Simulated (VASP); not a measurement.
# Fe (Fm-3m) in VASP: further runs

The runs below take Fe through single point, with BLYP.

Everything below comes from runs of VASP 6.6.1. Logs are shortened: lines on timing, memory, paths and dates and some standing lists are left out, and cuts for length are marked.

### 1 The cell of the first run

It takes space group Fm-3m (No. 225, cubic). The conventional cell has a = 3.497 Å, b = 3.497 Å, c = 3.497 Å, α = 90.00°, β = 90.00°, γ = 90.00°. Within 3.3 Å of Fe (site symmetry m-3m) lie 12 Fe at 2.47 Å.

### 2 Single point, BLYP

Input file INCAR:

```
SYSTEM = Fe
AGGAC = 1.0 ; AGGAX = 1.0
ALDAC = 0.0 ; ALDAX = 1.0
ALGO = Normal ; EDIFF = 1E-6
ENCUT = 520 ; GGA = B5
ISIF = 2 ; ISMEAR = -1
LASPH = .True. ; LCHARG = .True.
LELF = .True. ; LREAL = .False.
LVHAR = .True. ; LWAVE = .False.
NBANDS = 10 ; NELM = 80
PREC = Accurate ; SIGMA = 0.1
```

Input file KPOINTS:

```
k-points
0
Gamma
  25 25 25
  0 0 0
```

Input file POSCAR:

```
Fe
1.0
    0.0000000000      1.7484790206      1.7484790206
    1.7484790206      0.0000000000      1.7484790206
    1.7484790206      1.7484790206      0.0000000000
Fe
1
Direct
    0.0000000000      0.0000000000      0.0000000000
```

Potentials or basis: VASP PAW PBE potentials, release 64 (Fe).

The run is started by

```sh
cat potpaw_PBE.64/Fe/POTCAR > POTCAR
mpirun -np 1 vasp_std > vasp.out
```

OUTCAR:

```text
SYSTEM = Fe
   EDIFF = 1E-6
   ENCUT = 520
   GGA = B5
   ISIF = 2
   ISMEAR = -1
   LASPH = .True.
   LREAL = .False.
   NELM = 80
   PREC = Accurate

 ion  position               nearest neighbor table
   1  0.000  0.000  0.000-

  LATTYP: Found a face centered cubic cell.
 ALAT       =     3.4969580412

  Lattice vectors:

 A1 = (   0.0000000000,   1.7484790206,   1.7484790206)
 A2 = (   1.7484790206,   0.0000000000,   1.7484790206)
 A3 = (   1.7484790206,   1.7484790206,   0.0000000000)

Analysis of symmetry for initial positions (statically):
=====================================================================
 Subroutine PRICEL returns:
 Original cell was already a primitive cell.

 Routine SETGRP: Setting up the symmetry group for a
 face centered cubic supercell.

 Subroutine GETGRP returns: Found 48 space group operations
 (whereof 48 operations were pure point group operations)
 out of a pool of 48 trial point group operations.

The static configuration has the point symmetry O_h .

Analysis of symmetry for dynamics (positions and initial velocities):
=====================================================================
 Subroutine PRICEL returns:
 Original cell was already a primitive cell.

 Routine SETGRP: Setting up the symmetry group for a
 face centered cubic supercell.

 Subroutine GETGRP returns: Found 48 space group operations
 (whereof 48 operations were pure point group operations)
 out of a pool of 48 trial point group operations.

The dynamic configuration has the point symmetry O_h .

 Subroutine INISYM returns: Found 48 space group operations
 (whereof 48 operations are pure point group operations),
 and found     1 'primitive' translations

----------------------------------------------------------------------------------------

                                     Primitive cell

  volume of cell :      10.6908

  direct lattice vectors                    reciprocal lattice vectors
     0.000000000  1.748479021  1.748479021    -0.285962825  0.285962825  0.285962825
     1.748479021  0.000000000  1.748479021     0.285962825 -0.285962825  0.285962825
     1.748479021  1.748479021  0.000000000     0.285962825  0.285962825 -0.285962825

  length of vectors
     2.472722744  2.472722744  2.472722744     0.495302142  0.495302142  0.495302142

  position of ions in fractional coordinates (direct lattice)
     0.000000000  0.000000000  0.000000000

  ion indices of the primitive-cell ions
   primitive index   ion index
                 1           1

----------------------------------------------------------------------------------------

 KPOINTS: k-points

Automatic generation of k-mesh.
 Grid dimensions read from file:
 generate k-points for:   25   25   25

 Generating k-lattice:

  Cartesian coordinates                     Fractional coordinates (reciprocal lattice)
    -0.011438513  0.011438513  0.011438513     0.040000000  0.000000000  0.000000000
     0.011438513 -0.011438513  0.011438513     0.000000000  0.040000000  0.000000000
     0.011438513  0.011438513 -0.011438513     0.000000000  0.000000000  0.040000000

  Length of vectors
     0.019812086  0.019812086  0.019812086

  Shift w.r.t. Gamma in fractional coordinates (k-lattice)
     0.000000000  0.000000000  0.000000000

 Subroutine IBZKPT returns following result:
 ===========================================

 Found    455 irreducible k-points:

 Following reciprocal coordinates:
            Coordinates               Weight
  0.000000  0.000000  0.000000      1.000000
  0.040000  0.000000  0.000000      8.000000
  0.080000  0.000000  0.000000      8.000000
  0.120000  0.000000  0.000000      8.000000
  0.160000  0.000000  0.000000      8.000000
  0.200000  0.000000  0.000000      8.000000
[... 16 lines left out ...]
  0.400000  0.040000  0.000000     24.000000
  0.440000  0.040000  0.000000     24.000000
 [... further k-points ...]
   k-points           NKPTS =    455   k-points in BZ     NKDIM =    455   number of bands    NBANDS=     10
   number of dos      NEDOS =    301   number of ions     NIONS =      1
   total plane-waves  NPLWV =   5832
   dimension x,y,z NGX =    18 NGY =   18 NGZ =   18
   dimension x,y,z NGXF=    36 NGYF=   36 NGZF=   36
   ions per type =               1
   NGX,Y,Z   is equivalent  to a cutoff of  12.10, 12.10, 12.10 a.u.
   NGXF,Y,Z  is equivalent  to a cutoff of  24.20, 24.20, 24.20 a.u.
 SYSTEM =  Fe
   PREC   = accura    normal or accurate (medium, high low for compatibility)
   ISTART =      0    job   : 0-new  1-cont  2-samecut
   ICHARG =      2    charge: 1-file 2-atom 10-const
   ISPIN  =      1    spin polarized calculation?
   LNONCOLLINEAR =      F non collinear calculations
   LSORBIT =      F    spin-orbit coupling
   LASPH  =      T    aspherical Exc in radial PAW
   ENCUT  =  520.0 eV  38.22 Ry    6.18 a.u.   4.60  4.60  4.60*2*pi/ulx,y,z
   NELM   =     80;   NELMIN=  2; NELMDL= -5     # of ELM steps
   EDIFF  = 0.1E-05   stopping-criterion for ELM
   LREAL  =      F    real-space projection
   EDIFFG = 0.1E-04   stopping-criterion for IOM
   NSW    =      0    number of steps for IOM
   IBRION =     -1    ionic relax: 0-MD 1-quasi-New 2-CG
   NFREE  =      0    steps in history (QN), initial steepest desc. (CG)
   ISIF   =      2    stress and relaxation
   ISYM   =      2    0-nonsym 1-usesym 2-fastsym
   POTIM  = 0.5000    time-step for ionic-motion
   TEBEG  =    0.0;   TEEND  =   0.0 temperature during run
   PSTRESS=    0.0 pullay stress
   NELECT =       8.0000    total number of electrons
   NUPDOWN=      -1.0000    fix difference up-down
   EMIN   =  10.00;   EMAX   =-10.00  energy-range for DOS
   EFERMI =   0.00;   METHOD = LEGACY
   ISMEAR =    -1;   SIGMA  =   0.10  broadening in eV -4-tet -1-fermi 0-gaus
   EFERMI_NEDOS =   21; number of points for ismear=-14 and -15
   IALGO  =     38    algorithm
   IMIX   =      4    mixing-type and parameters
     AMIX     =   0.40;   BMIX     =  1.00
     AMIX_MAG =   1.60;   BMIX_MAG =  1.00
  volume/ion in A,a.u.               =      10.69        72.15
  Fermi-wavevector in a.u.,A,eV,Ry     =   1.486281  2.808665 30.055714  2.209033
  Thomas-Fermi vector in A             =   2.599587
   LORBIT       =      0    0 simple, 1 ext, 2 COOP (PROOUT), +10 PAW based schemes
   GGA     = B5    functional components
   LHFCALC =     F    Hartree Fock is set to
   AEXX    =    0.0000 exact exchange contribution
   IVDW    =     0    specifies the selected vdW correction
   LEPSILON=     F    determine dielectric tensor
   LRPA    =     F    only Hartree local field effects (RPA)
 non-spin polarized calculation
  energy-cutoff  :      520.00
  volume of cell :       10.69
 maximum number of plane-waves:       299
   NGX =  9   NGY =  9   NGZ =  9

 number of electron       7.9999999 magnetization

 Free energy of the ion-electron system (eV)
  ---------------------------------------------------
  ext. energy  EPLUGINS =         0.00000000
  ---------------------------------------------------
  free energy    TOTEN  =        -7.01170183 eV

  energy without entropy =       -6.95027913  energy(sigma->0) =       -6.98099048

 E-fermi :   6.8128     XC(G=0): -12.8812

 val. band max:        6.8111253041   @ k =   0.3600   0.2800   0.0800
 cond. band min:       6.8135911344   @ k =   0.2400   0.0000   0.0000
 fundamental gap:      0.0024658303
 Fermi energy:         6.8127689781

 k-point     1 :       0.0000    0.0000    0.0000
  band No.  band energies     occupation
      1      -1.5821      2.00000
      2       5.2750      2.00000
      3       5.2750      2.00000
      4       5.2750      2.00000
      5       6.7214      1.42766
      6       6.7214      1.42766
      7      30.1068      0.00000
      8      35.1331      0.00000
      9      35.1331      0.00000
     10      35.1331      0.00000

 k-point     2 :       0.0400    0.0000    0.0000
  band No.  band energies     occupation
      1      -1.5158      2.00000
      2       5.2513      2.00000
      3       5.2943      2.00000
      4       5.2943      2.00000
      5       6.7122      1.46455
      6       6.7122      1.46455
      7      30.0333      0.00000
      8      34.2200      0.00000
      9      35.0405      0.00000
     10      35.0405      0.00000

 k-point     3 :       0.0800    0.0000    0.0000
  band No.  band energies     occupation
      1      -1.3192      2.00000
      2       5.1839      2.00000
      3       5.3481      2.00000
      4       5.3481      2.00000
      5       6.6884      1.55224
      6       6.6884      1.55224
      7      29.6783      0.00000
      8      32.7392      0.00000
      9      34.8099      0.00000
     10      34.8099      0.00000

 k-point     4 :       0.1200    0.0000    0.0000
  band No.  band energies     occupation
      1      -0.9986      2.00000
      2       5.0839      2.00000
      3       5.4240      2.00000
      4       5.4240      2.00000
      5       6.6630      1.63437
      6       6.6630      1.63436
      7      28.6673      0.00000
      8      31.7418      0.00000
      9      34.5235      0.00000
     10      34.5235      0.00000

 k-point     5 :       0.1600    0.0000    0.0000
  band No.  band energies     occupation
      1      -0.5666      2.00000
      2       4.9697      2.00000
      3       5.4994      2.00000
      4       5.4994      2.00000
      5       6.6584      1.64788
      6       6.6584      1.64787
      7      27.0402      0.00000
      8      31.2807      0.00000
      9      34.2357      0.00000
     10      34.2357      0.00000

 k-point     6 :       0.2000    0.0000    0.0000
  band No.  band energies     occupation
      1      -0.0442      2.00000
      2       4.8680      2.00000
      3       5.5446      1.99999
      4       5.5446      1.99999
      5       6.7030      1.49951
      6       6.7030      1.49951
      7      25.1993      0.00000
      8      30.9557      0.00000
      9      33.9717      0.00000
     10      33.9717      0.00000
[... 183 lines left out ...]
 k-point    21 :       0.3200    0.0400    0.0000
  band No.  band energies     occupation
      1       1.5001      2.00000
      2       4.9414      2.00000
      3       5.4170      2.00000
      4       5.4805      2.00000
      5       7.0549      0.16308
      6       7.2293      0.03056
      7      20.3597      0.00000
      8      29.7177      0.00000
      9      32.0971      0.00000
     10      34.8002      0.00000

 k-point    22 :       0.3600    0.0400    0.0000
  band No.  band energies     occupation
      1       1.8968      2.00000
      2       5.2793      2.00000
      3       5.3394      2.00000
      4       5.4044      2.00000
      5       7.3074      0.01412
      6       7.4102      0.00507
      7      18.6837      0.00000
      8      29.3480      0.00000
      9      31.9910      0.00000
     10      34.2661      0.00000

 k-point    23 :       0.4000    0.0400    0.0000
  band No.  band energies     occupation
      1       2.1334      2.00000
      2       5.2471      2.00000
      3       5.3309      2.00000
      4       5.8128      1.99991
      5       7.5676      0.00105
      6       7.5736      0.00099
      7      17.1664      0.00000
      8      29.0288      0.00000
      9      31.9719      0.00000
     10      33.6669      0.00000

 k-point    24 :       0.4400    0.0400    0.0000
  band No.  band energies     occupation
      1       2.2482      2.00000
      2       5.1885      2.00000
      3       5.2712      2.00000
      4       6.3628      1.97802
      5       7.6812      0.00034
      6       7.8516      0.00006
      7      15.8988      0.00000
      8      28.7852      0.00000
      9      32.0548      0.00000
     10      33.1037      0.00000

 [... further k-points ...]

------------------------ aborting loop because EDIFF is reached ----------------------------------------

  FORCE on cell =-STRESS in cart. coord.  units (eV):
  Direction    XX          YY          ZZ          XY          YZ          ZX
  --------------------------------------------------------------------------------------
  -------------------------------------------------------------------------------------
  Total        0.0100417      0.0100417      0.0100417      0.0000000     -0.0000000      0.0000000
  in kB        1.5048948      1.5048948      1.5048948      0.0000000     -0.0000000      0.0000000
  external PRESSURE =       1.5048948 kB  Pullay stress =       0.0000000 kB

 VOLUME and BASIS-vectors are now :
 -----------------------------------------------------------------------------
  energy-cutoff  :      520.00
  volume of cell :       10.69
      direct lattice vectors                 reciprocal lattice vectors
     0.000000000  1.748479021  1.748479021    -0.285962825  0.285962825  0.285962825
     1.748479021  0.000000000  1.748479021     0.285962825 -0.285962825  0.285962825
     1.748479021  1.748479021  0.000000000     0.285962825  0.285962825 -0.285962825

 POSITION                                       TOTAL-FORCE (eV/Angst)
 -----------------------------------------------------------------------------------
      0.00000      0.00000      0.00000         0.000000     -0.000000     -0.000000
 -----------------------------------------------------------------------------------
    total drift:                                0.000000     -0.000000      0.000000

  FREE ENERGIE OF THE ION-ELECTRON SYSTEM (eV)
  ---------------------------------------------------
  free  energy   TOTEN  =        -7.0117018326 eV

  energy  without entropy=       -6.9502791318  energy(sigma->0) =       -6.98099048
```

It took 64 s on 1 thread of AMD EPYC 7R43 (Zen 3), shared host; peak memory 0.12 GiB.

What came out:

| Property | Result |
| --- | --- |
| Free energy | -7.0117 eV |
| Pressure | 0.2 GPa |
| Band gap on the k mesh | zero (band 4 reaches 7.99 eV, above the bottom of band 5 at 6.03 eV) |

Caveat: the PAW data sets were made with another functional, which shifts forces and pressure a little; the run has no spin polarisation. Spin polarisation is off, so any magnetic state and its effect on volume and gap are missing.

### 3 Single point, BLYP, collinear spin, ferromagnetic start

This run uses another cell than the first one, of 12.57 Å³/atom, 1.176 times its volume.

Input file INCAR:

```
SYSTEM = Fe
PREC = Accurate
ENCUT = 520
EDIFF = 1E-7
ISMEAR = -1
SIGMA = 0.05
LREAL = .FALSE.
LASPH = .TRUE.
NELM = 150
ALGO = Normal
ISIF = 2
LWAVE = .FALSE.
LCHARG = .FALSE.
ISPIN = 2
MAGMOM = 2.657
LORBIT = 11
LMAXMIX = 4
GGA = B5
ALDAX = 1.0
AGGAX = 1.0
AGGAC = 1.0
ALDAC = 0.0
NBANDS = 14
```

Input file KPOINTS:

```
regular mesh
0
G
  24 24 24
  0 0 0
```

Input file POSCAR:

```
Fe
1.0
    0.0000000000      1.8456030165      1.8456030165
    1.8456030165      0.0000000000      1.8456030165
    1.8456030165      1.8456030165      0.0000000000
Fe
1
Direct
    0.0000000000      0.0000000000      0.0000000000
```

Potentials or basis: VASP PAW PBE potentials, release 64 (Fe).

The run is started by

```sh
cat potpaw_PBE.64/Fe/POTCAR > POTCAR
mpirun -np 1 vasp_std > vasp.out
```

OUTCAR:

```text
SYSTEM = Fe
   PREC = Accurate
   ENCUT = 520
   EDIFF = 1E-7
   ISMEAR = -1
   LREAL = .FALSE.
   LASPH = .TRUE.
   NELM = 150
   ISIF = 2
   ISPIN = 2
   LORBIT = 11
   GGA = B5

 ion  position               nearest neighbor table
   1  0.000  0.000  0.000-

  LATTYP: Found a face centered cubic cell.
 ALAT       =     3.6912060330

  Lattice vectors:

 A1 = (   0.0000000000,   1.8456030165,   1.8456030165)
 A2 = (   1.8456030165,   0.0000000000,   1.8456030165)
[... 1023 lines left out ...]
  -------------------------------------------------------------------------------------
  Total       -0.0411888     -0.0411888     -0.0411888     -0.0000000     -0.0000000      0.0000000
  in kB       -5.2486168     -5.2486168     -5.2486168     -0.0000000     -0.0000000      0.0000000
  external PRESSURE =      -5.2486168 kB  Pullay stress =       0.0000000 kB

 VOLUME and BASIS-vectors are now :
 -----------------------------------------------------------------------------
  energy-cutoff  :      520.00
  volume of cell :       12.57
      direct lattice vectors                 reciprocal lattice vectors
     0.000000000  1.845603016  1.845603016    -0.270914165  0.270914165  0.270914165
     1.845603016  0.000000000  1.845603016     0.270914165 -0.270914165  0.270914165
     1.845603016  1.845603016  0.000000000     0.270914165  0.270914165 -0.270914165

 POSITION                                       TOTAL-FORCE (eV/Angst)
 -----------------------------------------------------------------------------------
      0.00000      0.00000      0.00000        -0.000000      0.000000      0.000000
 -----------------------------------------------------------------------------------
    total drift:                                0.000000      0.000000      0.000000

  FREE ENERGIE OF THE ION-ELECTRON SYSTEM (eV)
  ---------------------------------------------------
  free  energy   TOTEN  =        -7.0461886942 eV

  energy  without entropy=       -7.0353498440  energy(sigma->0) =       -7.04076927

 total charge

# of ion       s       p       d       tot
------------------------------------------
    1        0.456   0.447   6.219   7.123

 magnetization (x)

# of ion       s       p       d       tot
------------------------------------------
    1       -0.018  -0.047   2.645   2.579
```

OSZICAR:

```text
N       E                     dE             d eps       ncg     rms          rms(c)
DAV:   1     0.231552678316E+02    0.23155E+02   -0.37692E+03 24932   0.674E+02
DAV:   2    -0.694067434262E+01   -0.30096E+02   -0.27715E+02 24952   0.126E+02
DAV:   3    -0.793480446017E+01   -0.99413E+00   -0.97887E+00 28048   0.238E+01
DAV:   4    -0.793854663036E+01   -0.37422E-02   -0.37416E-02 26896   0.133E+00
DAV:   5    -0.793856706927E+01   -0.20439E-04   -0.20439E-04 28090   0.101E-01    0.995E+00
DAV:   6    -0.715178817482E+01    0.78678E+00   -0.12412E+01 29146   0.382E+01    0.664E+00
DAV:   7    -0.698980358180E+01    0.16198E+00   -0.13647E+00 28162   0.120E+01    0.294E+00
DAV:   8    -0.701281044363E+01   -0.23007E-01   -0.16990E-02 29086   0.919E-01    0.242E+00
DAV:   9    -0.704249037141E+01   -0.29680E-01   -0.10222E-01 30814   0.248E+00    0.137E+00
DAV:  10    -0.702814593698E+01    0.14344E-01   -0.17964E-02 32272   0.865E-01    0.166E+00
DAV:  11    -0.704624557853E+01   -0.18100E-01   -0.37754E-02 28020   0.141E+00    0.229E-01
DAV:  12    -0.704500691745E+01    0.12387E-02   -0.64523E-04 29086   0.200E-01    0.454E-01
DAV:  13    -0.704544992801E+01   -0.44301E-03   -0.10378E-04 28946   0.725E-02    0.329E-01
DAV:  14    -0.704616465613E+01   -0.71473E-03   -0.96671E-04 28460   0.212E-01    0.714E-02
DAV:  15    -0.704618204352E+01   -0.17387E-04   -0.12393E-05 34340   0.270E-02    0.337E-02
DAV:  16    -0.704618849722E+01   -0.64537E-05   -0.83001E-06 29518   0.203E-02    0.908E-03
DAV:  17    -0.704618876127E+01   -0.26405E-06   -0.53360E-07 23546   0.511E-03    0.789E-04
DAV:  18    -0.704618869416E+01    0.67117E-07   -0.15025E-08 13094   0.109E-03
   1 F= -.70461887E+01 E0= -.70407693E+01  d E =-.108389E-01  mag=     2.5787
```

Run time: 1.8 min. Hardware: 1 thread of Intel Xeon Platinum 8488C (Sapphire Rapids), shared host; peak memory 0.22 GiB.

Results:

```
Free energy                                           : -7.0462 eV
Pressure                                              : -0.5 GPa
Net moment                                            : 2.58 μB per cell
Site moments                                          : Fe +2.58 μB
Valence electrons inside the program's atomic spheres : Fe 7.12
```

Caveat: the PAW data sets were made with another functional, which shifts forces and pressure a little.
